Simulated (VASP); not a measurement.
Crystal: VO2.

```
V O
1.0
     4.41519    0.00000    0.00000
     0.00000    4.41519    0.00000
     0.00000    0.00000    2.98230
V O
2 4
Cartesian
  2.2076 2.2076 1.4912
  0.0000 0.0000 0.0000
  0.8846 3.5306 1.4912
  3.5306 0.8846 1.4912
  3.0922 3.0922 0.0000
  1.3230 1.3230 0.0000
```

Base run:

* Program: VASP 6.6.1
* Functional: SVWN5
* Potentials or basis: VASP PAW PBE potentials, release 64 (V_sv, O)
* Cutoff: 600 eV
* k mesh: 6 × 6 × 9
* Occupations: fermi-dirac, width 0.05 eV
* Spin: collinear spin, ferromagnetic start
* Starting moments: [2.0, 2.0, 0.0, 0.0, 0.0, 0.0] μB

Its results: band gap on the k mesh zero (filled and empty bands overlap); pressure -9.4 GPa; net moment 2.00 μB per cell; site moments V +1.00; O -0.03 μB; largest force 0.300 eV/Å.

Problem. The run is repeated on the same cell with these changes: functional from SVWN5 to BLYP. What comes out?

Solution. Band gap on the k mesh zero (filled and empty bands overlap); pressure 13.5 GPa; net moment 2.00 μB per cell; site moments V +1.04; O -0.05 μB; largest force 0.201 eV/Å.

BLYP binds less tightly than SVWN5, so the same cell stands under more pressure.

Caveats: the PAW data sets were made with another functional, which shifts forces and pressure a little; semilocal functionals often make such compounds metallic where correlation or magnetic order opens a gap, which also shifts bond lengths; the stress differs along the axes, from -24 to -2 GPa (at least some runs); the stress differs along the axes, from 1 to 20 GPa (at least some runs).

Wall-clock times with 6 atoms in the input: SVWN5 single point, 1.9 min on one MPI rank of Intel Xeon 6975P-C (Granite Rapids); BLYP single point, 6.5 min on one MPI rank of virtual AMD Turin. Launch command: `mpirun -np 1 vasp_std > vasp.out`. This isn't a like-for-like benchmark. The hosts were shared with other jobs, which can slow a run.
